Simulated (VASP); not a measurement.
# ZrS2 in VASP: single point with LDA

Aim: the single point of ZrS2 with LDA.

Program: VASP 6.6.1. These are calculated values, not measurements. Logs are shortened: lines on timing, memory, paths and dates and some standing lists are left out, and cuts for length are marked.

### Step 1. The cell of the first run

The cell holds a slab with vacuum, 27 atoms: a = 11.040 Å, b = 11.040 Å, c = 13.900 Å, α = 90.00°, β = 90.00°, γ = 120.00°.

### Step 2. Single point, LDA

INCAR

```
SYSTEM = ZrS2
ALGO = Normal ; EDIFF = 1E-6
ENCUT = 400 ; GGA_COMPAT = .FALSE.
ISIF = 2 ; ISMEAR = -1
LASPH = .TRUE. ; LCHARG = .FALSE.
LREAL = .FALSE. ; LWAVE = .FALSE.
NBANDS = 127 ; NELM = 120
NELMDL = -8 ; PREC = Accurate
SIGMA = 0.05
```

KPOINTS

```
k-points
0
G
  1 1 1
  0 0 0
```

POSCAR

```
ZrS2
1.0
   11.0399997357      0.0000000000      0.0000000000
   -5.5199998679      9.5609202289      0.0000000000
    0.0000000000      0.0000000000     13.9000000000
Zr S
9 18
Direct
    0.0000000000      0.0000000000      0.1762589667
    0.0000000000      0.3333333333      0.1762589667
    0.0000000000      0.6666666667      0.1762589667
    0.3333333333      0.0000000000      0.1762589667
    0.3333333333      0.3333333333      0.1762589667
    0.3333333333      0.6666666667      0.1762589667
    0.6666666667      0.0000000000      0.1762589667
    0.6666666667      0.3333333333      0.1762589667
    0.6666666667      0.6666666667      0.1762589667
    0.2222222222      0.1111111111      0.2761618636
    0.1111111111      0.2222222222      0.0763560697
    0.2222222222      0.4444444444      0.2761618636
    0.1111111111      0.5555555556      0.0763560697
    0.2222222222      0.7777777778      0.2761618636
    0.1111111111      0.8888888889      0.0763560697
    0.5555555556      0.1111111111      0.2761618636
    0.4444444444      0.2222222222      0.0763560697
    0.5555555556      0.4444444444      0.2761618636
    0.4444444444      0.5555555556      0.0763560697
    0.5555555556      0.7777777778      0.2761618636
    0.4444444444      0.8888888889      0.0763560697
    0.8888888889      0.1111111111      0.2761618636
    0.7777777778      0.2222222222      0.0763560697
    0.8888888889      0.4444444444      0.2761618636
    0.7777777778      0.5555555556      0.0763560697
    0.8888888889      0.7777777778      0.2761618636
    0.7777777778      0.8888888889      0.0763560697
```

Potentials or basis: VASP PAW LDA potentials, release 64 (Zr_sv, S).

Run with:

```console
$ cat potpaw_LDA.64/Zr_sv/POTCAR potpaw_LDA.64/S/POTCAR > POTCAR
$ mpirun -np 1 vasp_gam > vasp.out
```

OUTCAR:

```text
SYSTEM = ZrS2
   EDIFF = 1E-6
   ENCUT = 400
   ISIF = 2
   ISMEAR = -1
   LASPH = .TRUE.
   LREAL = .FALSE.
   NELM = 120
   NELMDL = -8
   PREC = Accurate

 ion  position               nearest neighbor table
   1  0.000  0.000  0.176-  10 2.54  26 2.54  22 2.54  27 2.54  11 2.54  15 2.54   5 3.68   9 3.68
                             7 3.68   4 3.68   2 3.68   3 3.68
   2  0.000  0.333  0.176-  12 2.54  22 2.54  24 2.54  23 2.54  11 2.54  13 2.54   7 3.68   5 3.68
                             8 3.68   1 3.68   6 3.68   3 3.68
   3  0.000  0.667  0.176-  14 2.54  26 2.54  25 2.54  15 2.54  13 2.54  24 2.54   4 3.68   6 3.68
                             9 3.68   1 3.68   8 3.68   2 3.68
   4  0.333  0.000  0.176-  14 2.54  10 2.54  15 2.54  17 2.54  21 2.54  16 2.54   3 3.68   1 3.68
                             5 3.68   6 3.68   8 3.68   7 3.68
   5  0.333  0.333  0.176-  10 2.54  12 2.54  11 2.54  17 2.54  18 2.54  19 2.54   1 3.68   2 3.68
                             4 3.68   9 3.68   8 3.68   6 3.68
   6  0.333  0.667  0.176-  14 2.54  13 2.54  21 2.54  19 2.54  20 2.54  12 2.54   3 3.68   4 3.68
                             2 3.68   7 3.68   9 3.68   5 3.68
   7  0.667  0.000  0.176-  22 2.54  20 2.54  16 2.54  23 2.54  27 2.54  21 2.54   2 3.68   1 3.68
                             8 3.68   9 3.68   6 3.68   4 3.68
   8  0.667  0.333  0.176-  24 2.54  16 2.54  18 2.54  23 2.54  17 2.54  25 2.54   2 3.68   7 3.68
                             4 3.68   3 3.68   5 3.68   9 3.68
   9  0.667  0.667  0.176-  26 2.54  20 2.54  27 2.54  25 2.54  18 2.54  19 2.54   1 3.68   3 3.68
                             7 3.68   5 3.68   6 3.68   8 3.68
  10  0.222  0.111  0.276-   1 2.54   5 2.54   4 2.54
  11  0.111  0.222  0.076-   5 2.54   1 2.54   2 2.54
  12  0.222  0.444  0.276-   2 2.54   5 2.54   6 2.54
  13  0.111  0.556  0.076-   6 2.54   3 2.54   2 2.54
  14  0.222  0.778  0.276-   3 2.54   4 2.54   6 2.54
  15  0.111  0.889  0.076-   4 2.54   3 2.54   1 2.54
[... 10 lines left out ...]
  26  0.889  0.778  0.276-   9 2.54   1 2.54   3 2.54
  27  0.778  0.889  0.076-   1 2.54   9 2.54   7 2.54

  LATTYP: Found a hexagonal cell.
 ALAT       =    11.0399997357
 C/A-ratio  =     1.2590580012

  Lattice vectors:

 A1 = (  11.0399997357,   0.0000000000,   0.0000000000)
 A2 = (  -5.5199998679,   9.5609202289,   0.0000000000)
 A3 = (   0.0000000000,   0.0000000000,  13.9000000000)

Analysis of symmetry for initial positions (statically):
=====================================================================
 Subroutine PRICEL returns following result:

  LATTYP: Found a hexagonal cell.
 ALAT       =     3.6799999115
 C/A-ratio  =     3.7771740038

  Lattice vectors:

 A1 = (   3.6799999115,   0.0000000000,   0.0000000000)
 A2 = (  -1.8399999558,   3.1869734093,   0.0000000000)
 A3 = (   0.0000000000,   0.0000000000,  13.9000000000)

   9 primitive cells build up your supercell.

 Routine SETGRP: Setting up the symmetry group for a
 hexagonal supercell.

 Subroutine GETGRP returns: Found 12 space group operations
 (whereof  6 operations were pure point group operations)
 out of a pool of 24 trial point group operations.

The static configuration has the point symmetry C_3v.
 The point group associated with its full space group is D_3d.

Analysis of symmetry for dynamics (positions and initial velocities):
=====================================================================
 Subroutine PRICEL returns following result:

  LATTYP: Found a hexagonal cell.
 ALAT       =     3.6799999115
 C/A-ratio  =     3.7771740038

  Lattice vectors:

 A1 = (   3.6799999115,   0.0000000000,   0.0000000000)
 A2 = (  -1.8399999558,   3.1869734093,   0.0000000000)
 A3 = (   0.0000000000,   0.0000000000,  13.9000000000)

   9 primitive cells build up your supercell.

 Routine SETGRP: Setting up the symmetry group for a
 hexagonal supercell.

 Subroutine GETGRP returns: Found 12 space group operations
 (whereof  6 operations were pure point group operations)
 out of a pool of 24 trial point group operations.

The dynamic configuration has the point symmetry C_3v.
 The point group associated with its full space group is D_3d.

 Subroutine INISYM returns: Found 12 space group operations
 (whereof  6 operations are pure point group operations),
 and found     9 'primitive' translations

----------------------------------------------------------------------------------------

                                     Primitive cell

  volume of cell :     163.0201

  direct lattice vectors                    reciprocal lattice vectors
     3.679999912  0.000000000  0.000000000     0.271739137  0.156888664  0.000000000
    -1.839999956  3.186973409  0.000000000     0.000000000  0.313777328  0.000000000
     0.000000000  0.000000000 13.900000000     0.000000000  0.000000000  0.071942446

  length of vectors
     3.679999912  3.679999912 13.900000000     0.313777328  0.313777328  0.071942446

  position of ions in fractional coordinates (direct lattice)
     0.000000000  0.000000000  0.176258967
     0.666666667  0.333333333  0.276161864
     0.333333333  0.666666667  0.076356070

  ion indices of the primitive-cell ions
   primitive index   ion index
                 1           1
                 2          22
                 3          15

----------------------------------------------------------------------------------------

 KPOINTS: k-points

Automatic generation of k-mesh.
 Grid dimensions read from file:
 generate k-points for:    1    1    1

 Generating k-lattice:

  Cartesian coordinates                     Fractional coordinates (reciprocal lattice)
     0.090579712  0.052296221  0.000000000     1.000000000  0.000000000  0.000000000
     0.000000000  0.104592443  0.000000000     0.000000000  1.000000000  0.000000000
     0.000000000  0.000000000  0.071942446     0.000000000  0.000000000  1.000000000

  Length of vectors
     0.104592443  0.104592443  0.071942446

  Shift w.r.t. Gamma in fractional coordinates (k-lattice)
     0.000000000  0.000000000  0.000000000

 Subroutine IBZKPT returns following result:
 ===========================================

 Found      1 irreducible k-points:

 Following reciprocal coordinates:
            Coordinates               Weight
  0.000000  0.000000  0.000000      1.000000
   k-points           NKPTS =      1   k-points in BZ     NKDIM =      1   number of bands    NBANDS=    127
   number of dos      NEDOS =    301   number of ions     NIONS =     27
   total plane-waves  NPLWV = 497664
   dimension x,y,z NGX =    72 NGY =   72 NGZ =   96
   dimension x,y,z NGXF=   144 NGYF=  144 NGZF=  192
   ions per type =               9  18
   NGX,Y,Z   is equivalent  to a cutoff of  10.84, 10.84, 11.48 a.u.
   NGXF,Y,Z  is equivalent  to a cutoff of  21.68, 21.68, 22.96 a.u.
 SYSTEM =  ZrS2
   PREC   = accura    normal or accurate (medium, high low for compatibility)
   ISTART =      0    job   : 0-new  1-cont  2-samecut
   ICHARG =      2    charge: 1-file 2-atom 10-const
   ISPIN  =      1    spin polarized calculation?
   LNONCOLLINEAR =      F non collinear calculations
   LSORBIT =      F    spin-orbit coupling
   LASPH  =      T    aspherical Exc in radial PAW
   ENCUT  =  400.0 eV  29.40 Ry    5.42 a.u.  18.00 18.00 22.67*2*pi/ulx,y,z
   NELM   =    120;   NELMIN=  2; NELMDL= -8     # of ELM steps
   EDIFF  = 0.1E-05   stopping-criterion for ELM
   LREAL  =      F    real-space projection
   EDIFFG = 0.1E-04   stopping-criterion for IOM
   NSW    =      0    number of steps for IOM
   IBRION =     -1    ionic relax: 0-MD 1-quasi-New 2-CG
   NFREE  =      0    steps in history (QN), initial steepest desc. (CG)
   ISIF   =      2    stress and relaxation
   ISYM   =      2    0-nonsym 1-usesym 2-fastsym
   POTIM  = 0.5000    time-step for ionic-motion
   TEBEG  =    0.0;   TEEND  =   0.0 temperature during run
   PSTRESS=    0.0 pullay stress
   NELECT =     216.0000    total number of electrons
   NUPDOWN=      -1.0000    fix difference up-down
   EMIN   =  10.00;   EMAX   =-10.00  energy-range for DOS
   EFERMI =   0.00;   METHOD = LEGACY
   ISMEAR =    -1;   SIGMA  =   0.05  broadening in eV -4-tet -1-fermi 0-gaus
   EFERMI_NEDOS =   21; number of points for ismear=-14 and -15
   IALGO  =     38    algorithm
   IMIX   =      4    mixing-type and parameters
     AMIX     =   0.40;   BMIX     =  1.00
     AMIX_MAG =   1.60;   BMIX_MAG =  1.00
  volume/ion in A,a.u.               =      54.34       366.70
  Fermi-wavevector in a.u.,A,eV,Ry     =   0.864433  1.633542 10.166888  0.747245
  Thomas-Fermi vector in A             =   1.982530
   LORBIT       =      0    0 simple, 1 ext, 2 COOP (PROOUT), +10 PAW based schemes
   GGA     = CA    functional components
   LHFCALC =     F    Hartree Fock is set to
   AEXX    =    0.0000 exact exchange contribution
   IVDW    =     0    specifies the selected vdW correction
   LEPSILON=     F    determine dielectric tensor
   LRPA    =     F    only Hartree local field effects (RPA)
 non-spin polarized calculation
  energy-cutoff  :      400.00
  volume of cell :     1467.18
 maximum number of plane-waves:     13289
   NGX = 37   NGY = 37   NGZ = 45

 number of electron     216.0000030 magnetization

 Free energy of the ion-electron system (eV)
  ---------------------------------------------------
  ext. energy  EPLUGINS =         0.00000000
  ---------------------------------------------------
  free energy    TOTEN  =      -207.45852268 eV

  energy without entropy =     -207.45850509  energy(sigma->0) =     -207.45851388

 E-fermi :  -1.3740     XC(G=0):  -4.7499

 val. band max:       -2.0084026410   @ k =   0.0000   0.0000   0.0000
 cond. band min:      -0.6841553182   @ k =   0.0000   0.0000   0.0000
 fundamental gap:      1.3242473227
 Fermi energy:        -1.3739542954

 k-point     1 :       0.0000    0.0000    0.0000
  band No.  band energies     occupation
      1     -50.5812      2.00000
      2     -50.5666      2.00000
      3     -50.5666      2.00000
      4     -50.5666      2.00000
      5     -50.5666      2.00000
      6     -50.5666      2.00000
[... 112 lines left out ...]
    119       0.6691      0.00000
    120       1.0234      0.00000
 [bands above 120 left out]

------------------------ aborting loop because EDIFF is reached ----------------------------------------

  FORCE on cell =-STRESS in cart. coord.  units (eV):
  Direction    XX          YY          ZZ          XY          YZ          ZX
  --------------------------------------------------------------------------------------
  -------------------------------------------------------------------------------------
  Total       -3.7030976     -3.7030976      1.4760341      0.0000000      0.0000000      0.0000000
  in kB       -4.0438235     -4.0438235      1.6118455      0.0000000      0.0000000      0.0000000
  external PRESSURE =      -2.1586005 kB  Pullay stress =       0.0000000 kB

 VOLUME and BASIS-vectors are now :
 -----------------------------------------------------------------------------
  energy-cutoff  :      400.00
  volume of cell :     1467.18
      direct lattice vectors                 reciprocal lattice vectors
    11.039999736  0.000000000  0.000000000     0.090579712  0.052296221  0.000000000
    -5.519999868  9.560920229  0.000000000     0.000000000  0.104592443  0.000000000
     0.000000000  0.000000000 13.900000000     0.000000000  0.000000000  0.071942446

 POSITION                                       TOTAL-FORCE (eV/Angst)
 -----------------------------------------------------------------------------------
      0.00000      0.00000      2.45000         0.000000      0.000000     -0.000000
     -1.84000      3.18697      2.45000        -0.000000     -0.000000     -0.000000
     -3.68000      6.37395      2.45000         0.000000      0.000000     -0.000000
      3.68000      0.00000      2.45000         0.000000      0.000000     -0.000000
      1.84000      3.18697      2.45000         0.000000     -0.000000     -0.000000
     -0.00000      6.37395      2.45000         0.000000      0.000000     -0.000000
[... 19 lines left out ...]
      5.52000      7.43627      3.83865        -0.000000      0.000000      0.075137
      3.68000      8.49860      1.06135         0.000000      0.000000     -0.075137
 -----------------------------------------------------------------------------------
    total drift:                               -0.000000     -0.000000      0.000054

  FREE ENERGIE OF THE ION-ELECTRON SYSTEM (eV)
  ---------------------------------------------------
  free  energy   TOTEN  =      -207.4585226802 eV

  energy  without entropy=     -207.4585050862  energy(sigma->0) =     -207.45851388
```

It took 3.2 min on 1 thread of Intel Xeon 6975P-C (Granite Rapids), shared host; peak memory 0.65 GiB.

What came out:

```
Free energy   : -207.4585 eV
Largest force : 0.075 eV/Å
```

Forces on the atoms (eV/Å):
```
Zr   0.000  0.000  0.000
Zr   0.000  0.000  0.000
Zr   0.000  0.000  0.000
Zr   0.000  0.000  0.000
Zr   0.000  0.000  0.000
Zr   0.000  0.000  0.000
Zr   0.000  0.000  0.000
Zr   0.000  0.000  0.000
Zr   0.000  0.000  0.000
S    0.000  0.000  0.075
S    0.000  0.000 -0.075
S    0.000  0.000  0.075
S    0.000  0.000 -0.075
S    0.000  0.000  0.075
S    0.000  0.000 -0.075
S    0.000  0.000  0.075
S    0.000  0.000 -0.075
S    0.000  0.000  0.075
S    0.000  0.000 -0.075
S    0.000  0.000  0.075
S    0.000  0.000 -0.075
S    0.000  0.000  0.075
S    0.000  0.000 -0.075
S    0.000  0.000  0.075
S    0.000  0.000 -0.075
S    0.000  0.000  0.075
S    0.000  0.000 -0.075
```

Levels at points of the mesh, in eV from the Fermi level:
```tsv
k point	band 106	band 107	band 108	band 109	band 110	band 111
(0.00, 0.00, 0.00)	-1.29	-0.63	-0.63	0.69	0.69	0.69
```

Caveat: the k points lie up to 0.66 Å⁻¹ apart; there is no dipole correction, which matters where the two faces differ.
